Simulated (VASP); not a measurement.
# ScAl: relaxation of cell and atoms with PBE

ScAl:

```
Sc Al
1.0
     0.00000    2.83085    2.83085
     2.83085    0.00000    2.83085
     2.83085    2.83085    0.00000
Sc Al
1 1
Cartesian
  0.0000 0.0000 0.0000
  2.8309 2.8309 2.8309
```

The cell was generated, and may not be a known phase.

```
Program                : VASP 6.6.1
Task                   : relaxation of cell and atoms
Functional             : PBE
Potentials or basis    : VASP PAW PBE potentials, release 64 (Sc_sv, Al)
Cutoff                 : 500 eV
k mesh                 : 18 × 18 × 18
Occupations            : gaussian, width 0.1 eV
Spin                   : no spin polarisation
Dipole correction      : no
Further INCAR settings : ALGO = Normal; EDIFF = 1e-07; IBRION = 2; EDIFFG = -0.01; NSW = 100; ISIF = 3
```

* Pressure after relaxing: 0.0 GPa
* Band gap on the k mesh: zero (bands 7 and 8 overlap by 1.61 eV)

Final structure:
```yaml
crystal:
  lattice:
    - [0.00000, 2.83085, 2.83085]
    - [2.83085, 0.00000, 2.83085]
    - [2.83085, 2.83085, 0.00000]
  atoms:
    - { symbol: Sc, position: [0.00000, 0.00000, 0.00000] }
    - { symbol: Al, position: [0.50000, 0.50000, 0.50000] }
```

Levels at points of the mesh, in eV from the Fermi level:
```csv
k point,band 4,band 5,band 6,band 7,band 8,band 9,band 10,band 11
"(0.00, 0.00, 0.00)",-28.03,-7.28,1.05,1.05,1.05,1.43,1.43,4.35
"(0.50, 0.00, 0.00)",-28.04,-4.41,-3.29,-0.14,-0.14,2.54,2.54,3.06
"(0.50, 0.50, 0.00)",-28.05,-4.41,-2.00,-0.41,1.48,1.48,2.05,3.02
```

It took 2.8 min on 1 thread of Intel Xeon 8481C, with other jobs on the host, peak memory 0.25 GiB.

Caveat: the relaxation stopped at its first step, so nothing moved.
